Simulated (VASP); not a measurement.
# Ga2Ge2Se3 (P-62m) in VASP: notebook

The runs below take Ga2Ge2Se3 through single point, relaxation of cell and atoms, with PBE.

Everything below comes from runs of VASP 6.6.1. Logs are shortened: lines on timing, memory, paths and dates and some standing lists are left out, and cuts for length are marked.

**1. The cell of the first run**

The structure is hexagonal, space group P-62m (No. 189). The conventional cell has a = 7.605 Å, b = 7.605 Å, c = 6.500 Å, α = 90.00°, β = 90.00°, γ = 120.00°. Within 3.7 Å of Ga (site symmetry 3m) lie 3 Se at 2.84 Å and 2 Ga at 3.19 to 3.31 Å. Ge (site symmetry -6) has 3 Se at 2.64 Å within 3.5 Å. Se (site symmetry m2m) has 2 Ge at 2.64 Å and 2 Ga at 2.84 Å within 3.5 Å.

The cell was generated, and may not be a known phase.

**2. Single point, PBE**

INCAR

```
PREC = Accurate
ENCUT = 520
EDIFF = 1E-6
ISMEAR = 0
SIGMA = 0.15
LREAL = F
LASPH = T
NELM = 60
ALGO = Normal
ISIF = 2
LWAVE = F
LCHARG = F
GGA = PE
NBANDS = 45
```

KPOINTS

```
regular mesh
0
Gamma
  3 3 2
```

POSCAR

```
Ga2Ge2Se3
1.0
    7.6051178244      0.0000000038      0.0000000000
   -3.8025589155      6.5862252328      0.0000000000
    0.0000000000      0.0000000000      6.5000043324
Ga Ge Se
2 2 3
Direct
    0.0000000000      0.0000000000      0.7455749960
    0.0000000000      0.0000000000      0.2544250040
    0.3333333333      0.6666666667      0.5000000000
    0.6666666667      0.3333333333      0.5000000000
    0.6918712176      0.0000000000      0.5000000000
    0.0000000000      0.6918712176      0.5000000000
    0.3081287824      0.3081287824      0.5000000000
```

Potentials or basis: VASP PAW PBE potentials, release 64 (Ga_d, Ge_d, Se).

Run with:

```console
cat potpaw_PBE.64/Ga_d/POTCAR potpaw_PBE.64/Ge_d/POTCAR potpaw_PBE.64/Se/POTCAR > POTCAR
mpirun -np 1 vasp_std > vasp.out
```

OUTCAR:

```text
PREC = Accurate
   ENCUT = 520
   EDIFF = 1E-6
   ISMEAR = 0
   LREAL = F
   LASPH = T
   NELM = 60
   ISIF = 2
   GGA = PE

 ion  position               nearest neighbor table
   1  0.000  0.000  0.746-   7 2.84   5 2.84   6 2.84
   2  0.000  0.000  0.254-   7 2.84   5 2.84   6 2.84
   3  0.333  0.667  0.500-   6 2.64   5 2.64   7 2.64
   4  0.667  0.333  0.500-   5 2.64   6 2.64   7 2.64
   5  0.692  0.000  0.500-   4 2.64   3 2.64   1 2.84   2 2.84
   6  0.000  0.692  0.500-   3 2.64   4 2.64   1 2.84   2 2.84
   7  0.308  0.308  0.500-   4 2.64   3 2.64   1 2.84   2 2.84

  LATTYP: Found a hexagonal cell.
 ALAT       =     7.6051178244
 C/A-ratio  =     0.8546881827

  Lattice vectors:

 A1 = (   7.6051178244,   0.0000000038,   0.0000000000)
 A2 = (  -3.8025589155,   6.5862252328,   0.0000000000)
 A3 = (   0.0000000000,   0.0000000000,   6.5000043324)

Analysis of symmetry for initial positions (statically):
=====================================================================
 Subroutine PRICEL returns:
 Original cell was already a primitive cell.

 Routine SETGRP: Setting up the symmetry group for a
 hexagonal supercell.

 Subroutine GETGRP returns: Found 12 space group operations
 (whereof 12 operations were pure point group operations)
 out of a pool of 24 trial point group operations.

The static configuration has the point symmetry D_3h.

Analysis of symmetry for dynamics (positions and initial velocities):
=====================================================================
 Subroutine PRICEL returns:
 Original cell was already a primitive cell.

 Routine SETGRP: Setting up the symmetry group for a
 hexagonal supercell.

 Subroutine GETGRP returns: Found 12 space group operations
 (whereof 12 operations were pure point group operations)
 out of a pool of 24 trial point group operations.

The dynamic configuration has the point symmetry D_3h.

 Subroutine INISYM returns: Found 12 space group operations
 (whereof 12 operations are pure point group operations),
 and found     1 'primitive' translations

----------------------------------------------------------------------------------------

                                     Primitive cell

  volume of cell :     325.5788

  direct lattice vectors                    reciprocal lattice vectors
     7.605117824  0.000000004  0.000000000     0.131490402  0.075916019  0.000000000
    -3.802558916  6.586225233  0.000000000    -0.000000000  0.151832038  0.000000000
     0.000000000  0.000000000  6.500004332     0.000000000  0.000000000  0.153846051

  length of vectors
     7.605117824  7.605117824  6.500004332     0.151832038  0.151832038  0.153846051

  position of ions in fractional coordinates (direct lattice)
     0.000000000  0.000000000  0.745574996
     0.000000000  0.000000000  0.254425004
     0.333333333  0.666666667  0.500000000
     0.666666667  0.333333333  0.500000000
     0.691871218  1.000000000  0.500000000
     1.000000000  0.691871218  0.500000000
     0.308128782  0.308128782  0.500000000

  ion indices of the primitive-cell ions
   primitive index   ion index
                 1           1
                 2           2
                 3           3
                 4           4
                 5           5
                 6           6
                 7           7

----------------------------------------------------------------------------------------

 KPOINTS: regular mesh

Automatic generation of k-mesh.
 Grid dimensions read from file:
 generate k-points for:    3    3    2

 Generating k-lattice:

  Cartesian coordinates                     Fractional coordinates (reciprocal lattice)
     0.043830134  0.025305340  0.000000000     0.333333333 -0.000000000  0.000000000
    -0.000000000  0.050610679  0.000000000    -0.000000000  0.333333333  0.000000000
     0.000000000  0.000000000  0.076923026     0.000000000  0.000000000  0.500000000

  Length of vectors
     0.050610679  0.050610679  0.076923026

  Shift w.r.t. Gamma in fractional coordinates (k-lattice)
     0.000000000  0.000000000  0.000000000

 Subroutine IBZKPT returns following result:
 ===========================================

 Found      6 irreducible k-points:

 Following reciprocal coordinates:
            Coordinates               Weight
  0.000000  0.000000  0.000000      1.000000
  0.333333  0.000000  0.000000      6.000000
  0.333333  0.333333  0.000000      2.000000
  0.000000  0.000000  0.500000      1.000000
  0.333333  0.000000  0.500000      6.000000
  0.333333  0.333333  0.500000      2.000000
   k-points           NKPTS =      6   k-points in BZ     NKDIM =      6   number of bands    NBANDS=     45
   number of dos      NEDOS =    301   number of ions     NIONS =      7
   total plane-waves  NPLWV = 172800
   dimension x,y,z NGX =    60 NGY =   60 NGZ =   48
   dimension x,y,z NGXF=   120 NGYF=  120 NGZF=   96
   ions per type =               2   2   3
   NGX,Y,Z   is equivalent  to a cutoff of  13.12, 13.12, 12.28 a.u.
   NGXF,Y,Z  is equivalent  to a cutoff of  26.23, 26.23, 24.55 a.u.
 SYSTEM =  unknown system
   PREC   = accura    normal or accurate (medium, high low for compatibility)
   ISTART =      0    job   : 0-new  1-cont  2-samecut
   ICHARG =      2    charge: 1-file 2-atom 10-const
   ISPIN  =      1    spin polarized calculation?
   LNONCOLLINEAR =      F non collinear calculations
   LSORBIT =      F    spin-orbit coupling
   LASPH  =      T    aspherical Exc in radial PAW
   ENCUT  =  520.0 eV  38.22 Ry    6.18 a.u.  14.14 14.14 12.09*2*pi/ulx,y,z
   NELM   =     60;   NELMIN=  2; NELMDL= -5     # of ELM steps
   EDIFF  = 0.1E-05   stopping-criterion for ELM
   LREAL  =      F    real-space projection
   EDIFFG = 0.1E-04   stopping-criterion for IOM
   NSW    =      0    number of steps for IOM
   IBRION =     -1    ionic relax: 0-MD 1-quasi-New 2-CG
   NFREE  =      0    steps in history (QN), initial steepest desc. (CG)
   ISIF   =      2    stress and relaxation
   ISYM   =      2    0-nonsym 1-usesym 2-fastsym
   POTIM  = 0.5000    time-step for ionic-motion
   TEBEG  =    0.0;   TEEND  =   0.0 temperature during run
   PSTRESS=    0.0 pullay stress
   NELECT =      72.0000    total number of electrons
   NUPDOWN=      -1.0000    fix difference up-down
   EMIN   =  10.00;   EMAX   =-10.00  energy-range for DOS
   EFERMI =   0.00;   METHOD = LEGACY
   ISMEAR =     0;   SIGMA  =   0.15  broadening in eV -4-tet -1-fermi 0-gaus
   EFERMI_NEDOS =   21; number of points for ismear=-14 and -15
   IALGO  =     38    algorithm
   IMIX   =      4    mixing-type and parameters
     AMIX     =   0.40;   BMIX     =  1.00
     AMIX_MAG =   1.60;   BMIX_MAG =  1.00
  volume/ion in A,a.u.               =      46.51       313.87
  Fermi-wavevector in a.u.,A,eV,Ry     =   0.989996  1.870822 13.334973  0.980093
  Thomas-Fermi vector in A             =   2.121635
   LORBIT       =      0    0 simple, 1 ext, 2 COOP (PROOUT), +10 PAW based schemes
   GGA     = PE    functional components
   LHFCALC =     F    Hartree Fock is set to
   AEXX    =    0.0000 exact exchange contribution
   IVDW    =     0    specifies the selected vdW correction
   LEPSILON=     F    determine dielectric tensor
   LRPA    =     F    only Hartree local field effects (RPA)
 non-spin polarized calculation
 Gauss-broadening in eV      SIGMA  =   0.15
  energy-cutoff  :      520.00
  volume of cell :      325.58
 maximum number of plane-waves:      8791
 NGX is ok and might be reduce to    60

 number of electron      71.9999970 magnetization

 Free energy of the ion-electron system (eV)
  ---------------------------------------------------
  ext. energy  EPLUGINS =         0.00000000
  ---------------------------------------------------
  free energy    TOTEN  =       -24.48154005 eV

  energy without entropy =      -24.44342215  energy(sigma->0) =      -24.46248110

 E-fermi :   0.2757     XC(G=0):  -6.3017

 val. band max:        0.2536239859   @ k =   0.0000   0.0000   0.5000
 cond. band min:       0.3202791293   @ k =   0.3333   0.0000   0.5000
 fundamental gap:      0.0666551434
 Fermi energy:         0.2756551664

 k-point     1 :       0.0000    0.0000    0.0000
  band No.  band energies     occupation
      1     -25.0061      2.00000
      2     -25.0043      2.00000
      3     -24.9836      2.00000
      4     -24.9836      2.00000
      5     -24.9833      2.00000
      6     -24.9833      2.00000
[... 37 lines left out ...]
     44       3.4989      0.00000
     45       3.4989      0.00000

 k-point     2 :       0.3333    0.0000    0.0000
  band No.  band energies     occupation
      1     -25.0058      2.00000
      2     -25.0047      2.00000
      3     -24.9837      2.00000
      4     -24.9836      2.00000
      5     -24.9834      2.00000
      6     -24.9833      2.00000
[... 37 lines left out ...]
     44       3.9315      0.00000
     45       3.9843      0.00000

 k-point     3 :       0.3333    0.3333    0.0000
  band No.  band energies     occupation
      1     -25.0052      2.00000
      2     -25.0052      2.00000
      3     -24.9837      2.00000
      4     -24.9835      2.00000
      5     -24.9835      2.00000
      6     -24.9833      2.00000
[... 37 lines left out ...]
     44       3.7435      0.00000
     45       4.2888      0.00000

 k-point     4 :       0.0000    0.0000    0.5000
  band No.  band energies     occupation
      1     -25.0061      2.00000
      2     -25.0043      2.00000
      3     -24.9836      2.00000
      4     -24.9836      2.00000
      5     -24.9833      2.00000
      6     -24.9833      2.00000
[... 37 lines left out ...]
     44       3.1104      0.00000
     45       3.7421      0.00000

 k-point     5 :       0.3333    0.0000    0.5000
  band No.  band energies     occupation
      1     -25.0058      2.00000
      2     -25.0047      2.00000
      3     -24.9837      2.00000
      4     -24.9836      2.00000
      5     -24.9834      2.00000
      6     -24.9833      2.00000
[... 37 lines left out ...]
     44       3.2799      0.00000
     45       3.5071      0.00000

 k-point     6 :       0.3333    0.3333    0.5000
  band No.  band energies     occupation
      1     -25.0052      2.00000
      2     -25.0052      2.00000
      3     -24.9837      2.00000
      4     -24.9835      2.00000
      5     -24.9835      2.00000
      6     -24.9833      2.00000
[... 37 lines left out ...]
     44       3.1751      0.00000
     45       4.4182      0.00000

------------------------ aborting loop because EDIFF is reached ----------------------------------------

  FORCE on cell =-STRESS in cart. coord.  units (eV):
  Direction    XX          YY          ZZ          XY          YZ          ZX
  --------------------------------------------------------------------------------------
  -------------------------------------------------------------------------------------
  Total        0.0349922      0.0349922     -0.4245162     -0.0000000      0.0000000      0.0000000
  in kB        0.1721968      0.1721968     -2.0890495     -0.0000000      0.0000000      0.0000000
  external PRESSURE =      -0.5815519 kB  Pullay stress =       0.0000000 kB

 VOLUME and BASIS-vectors are now :
 -----------------------------------------------------------------------------
  energy-cutoff  :      520.00
  volume of cell :      325.58
      direct lattice vectors                 reciprocal lattice vectors
     7.605117824  0.000000004  0.000000000     0.131490402  0.075916019  0.000000000
    -3.802558916  6.586225233  0.000000000    -0.000000000  0.151832038  0.000000000
     0.000000000  0.000000000  6.500004332     0.000000000  0.000000000  0.153846051

 POSITION                                       TOTAL-FORCE (eV/Angst)
 -----------------------------------------------------------------------------------
      0.00000      0.00000      4.84624         0.000000      0.000000      0.068018
      0.00000      0.00000      1.65376         0.000000     -0.000000     -0.068018
     -0.00000      4.39082      3.25000         0.000000     -0.000000      0.000000
      3.80256      2.19541      3.25000         0.000000      0.000000      0.000000
      5.26176      0.00000      3.25000         0.027681      0.000000      0.000000
     -2.63088      4.55682      3.25000        -0.013841      0.023973      0.000000
      1.17168      2.02941      3.25000        -0.013841     -0.023973      0.000000
 -----------------------------------------------------------------------------------
    total drift:                               -0.000001     -0.000002      0.000000

  FREE ENERGIE OF THE ION-ELECTRON SYSTEM (eV)
  ---------------------------------------------------
  free  energy   TOTEN  =       -24.4815400462 eV

  energy  without entropy=      -24.4434221481  energy(sigma->0) =      -24.46248110
```

Run time: 53 s. Hardware: 1 thread of AMD EPYC 9R45 (Zen 5), shared host; peak memory 0.43 GiB.

What came out:

```yaml
Free_energy: -24.4815 eV
Pressure: -0.1 GPa
Largest_force: 0.068 eV/Å
Band_gap_on_the_k_mesh: zero (bands 36 and 37 overlap by 0.07 eV)
```

Forces on the atoms (eV/Å):
```
Ga   0.000  0.000  0.068
Ga   0.000  0.000 -0.068
Ge   0.000  0.000  0.000
Ge   0.000  0.000  0.000
Se   0.028  0.000  0.000
Se  -0.014  0.024  0.000
Se  -0.014 -0.024  0.000
```

Levels at points of the mesh, in eV from the Fermi level:
```csv
k point,band 34,band 35,band 36,band 37,band 38,band 39
"(0.00, 0.00, 0.00)",-1.86,-1.59,0.11,0.38,1.87,1.93
"(0.00, 0.00, 0.50)",-2.21,-0.02,0.09,0.38,0.90,2.12
```

Caveat: the k points lie up to 0.48 Å⁻¹ apart.

**3. Relaxation of cell and atoms, PBE**

This run uses another cell than the first one, of 27.67 Å³/atom.

INCAR

```
SYSTEM = Ga2Ge2Se3
  PREC = Accurate
  ENCUT = 600
  EDIFF = 1E-7
  ISMEAR = 0
  SIGMA = 0.15
  LREAL = .False.
  LASPH = .True.
  NELM = 100
  ALGO = Normal
  ISIF = 3
  LWAVE = .False.
  LCHARG = .False.
  GGA = PE
  IBRION = 2
  NSW = 36
  EDIFFG = -0.08
```

KPOINTS

```
Automatic mesh
0
Gamma
  3 3 2
  0 0 0
```

POSCAR

```
Ga2Ge2Se3
1.0
    5.7638227300      0.0000000000      0.0000000000
   -2.8819113700      4.9916169100      0.0000000000
    0.0000000000      0.0000000000      6.7330188100
Ga Ge Se
2 2 3
Direct
    0.0000000000      0.0000000000      0.7134315300
    0.0000000000      0.0000000000      0.2865684700
    0.3333333300      0.6666666700      0.5000000000
    0.6666666700      0.3333333300      0.5000000000
    0.7553869900      0.0000000000      0.5000000000
    0.0000000000      0.7553869900      0.5000000000
    0.2446130100      0.2446130100      0.5000000000
```

Potentials or basis: VASP PAW PBE potentials, release 64 (Ga_d, Ge_d, Se).

Run with:

```console
cat potpaw_PBE.64/Ga_d/POTCAR potpaw_PBE.64/Ge_d/POTCAR potpaw_PBE.64/Se/POTCAR > POTCAR
mpirun -np 1 vasp_std > vasp.out
```

Wall time 9.5 min (1 thread of AMD EPYC 9R45 (Zen 5), shared host); peak memory 0.36 GiB.

The run converged. Its results:

| Property | Result |
| --- | --- |
| Free energy | -24.4233 eV |
| Relaxed volume | 47.22 Å³/atom |
| Relaxed cell | a = 7.576 Å, b = 7.576 Å, c = 6.650 Å, α = 90.00°, β = 90.00°, γ = 120.00° |
| Space group after relaxing (to 0.1 Å) | P-62m (No. 189) |
| Energy gained by relaxing | 2894.3 meV/atom |
| Ionic steps | 18 |
| Pressure after relaxing | -0.1 GPa |
| Largest force after relaxing | 0.030 eV/Å |
| Band gap on the k mesh | zero (bands 36 and 37 overlap by 0.06 eV) |

Forces in eV/Å, atoms in the order of the input:
```
Ga   0.000  0.000  0.012
Ga   0.000  0.000 -0.012
Ge   0.000  0.000  0.000
Ge   0.000  0.000  0.000
Se  -0.030  0.000  0.000
Se   0.015 -0.026  0.000
Se   0.015  0.026  0.000
```

The path:
```tsv
step	energy change (eV)	largest force (eV/Å)	pressure (GPa)	volume (Å³)
1	0.0000	19.5509	54.65	193.71
2	-15.1513	1.0297	-2.66	595.21
3	-16.0184	1.0359	-2.35	546.40
4	-16.6188	1.0831	-2.14	510.75
5	-18.7630	1.4419	1.73	327.26
6	-18.7245	1.1985	0.74	348.03
7	-18.7531	1.2949	1.10	339.80
8	-19.4354	1.2742	-0.40	357.17
9	-19.6161	1.2827	-1.61	371.24
10	-19.9943	0.9064	-1.20	350.92
11	-20.1755	0.3893	-0.37	326.62
12	-20.2074	0.2169	0.19	321.29
13	-20.2081	0.1820	0.30	320.35
14	-20.2272	0.1745	0.19	323.46
15	-20.2451	0.2167	-0.02	329.45
16	-20.2458	0.2251	-0.06	330.89
17	-20.2570	0.1010	-0.08	330.73
18	-20.2602	0.0299	-0.10	330.57
```

Final structure:
```
Ga Ge Se
1.0
     7.57615    0.00000    0.00000
    -3.78807    6.56114    0.00000
     0.00000    0.00000    6.65031
Ga Ge Se
2 2 3
Cartesian
  7.5761 0.0000 4.9667
  7.5761 0.0000 1.6836
  0.0000 4.3741 3.3252
  3.7881 2.1870 3.3252
  5.2742 0.0000 3.3252
  4.9390 4.5676 3.3252
  1.1510 1.9935 3.3252
```

Levels at points of the mesh, in eV from the Fermi level:
| k point | band 34 | band 35 | band 36 | band 37 | band 38 | band 39 |
| --- | --- | --- | --- | --- | --- | --- |
| (0.00, 0.00, 0.00) | -1.82 | -1.56 | 0.12 | 0.39 | 1.83 | 1.98 |
| (0.00, 0.00, 0.50) | -2.13 | -0.03 | 0.00 | 0.39 | 0.82 | 2.16 |

Caveat: the k points lie up to 0.47 Å⁻¹ apart in the final cell; the volume moved by over 15 % at a fixed basis, so the end points are rough.

The gap in the log of VASP goes by the Fermi energy; the results here count the filled bands.